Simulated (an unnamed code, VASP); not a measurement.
## Hf4F: VASP beside the unnamed code

```
CELL_PARAMETERS angstrom
3.20482 0.00000 0.00000
-1.60241 2.77545 0.00000
0.00000 0.00000 24.52815
ATOMIC_POSITIONS crystal
Hf 0.66667 0.33333 0.16308
Hf 0.33333 0.66667 0.26638
Hf 0.66667 0.33333 0.37330
Hf 0.33333 0.66667 0.47000
F 0.00000 0.00000 0.55520
```

Alike in both runs: task single point; functional PBE; k mesh 9 × 9 × 1; occupations gaussian, width 0.1 eV; no spin polarisation.

```csv
,VASP,unnamed code
version,VASP 6.6.1,unnamed code
potentials or method,"VASP PAW PBE potentials, release 64 (Hf_pv, F)","scalar-relativistic, plane waves, PAW"
plane-wave cutoff (eV),640,420
valence electrons in the cell,47,111
```

|  | VASP | unnamed code | unnamed code less VASP |
| --- | --- | --- | --- |
| gap on the k mesh at the Fermi level (eV) | none | none | - |
| rms of the force components (eV/Å) | 1.488 | 1.490 | +0.0016 |

Atom by atom the forces differ by 0.017 eV/Å (rms over components). A gap of «none» marks a metal or a gap that the smearing closes. The functional is the same, so the differences come from potentials, cutoffs and numerics. VASP's potentials hold 47 valence electrons a cell and the unnamed code's 111, so a difference there can come from the potentials and not from the codes.

Neither program's run includes spin-orbit coupling.

Time and hardware:

|  | VASP | unnamed code |
| --- | --- | --- |
| wall time | not given | 17 s |
| run on | 4 cores (one MPI rank each) | 1 thread |
| processor | Intel Xeon 6975P-C (Granite Rapids) | Arm Neoverse V2 |
| launch command | `mpirun -np 4 vasp_std > vasp.out` | `dft run input.yaml --threads 1 --pin off --max-ram 3072MiB --backend cpu --events-out ev --progress --plain --runs-dir out` |

Each run was timed once on a host shared with other jobs, which can slow it. A time includes anything else that the run computed. The unnamed code was a development build. These times show the scale of the cost.
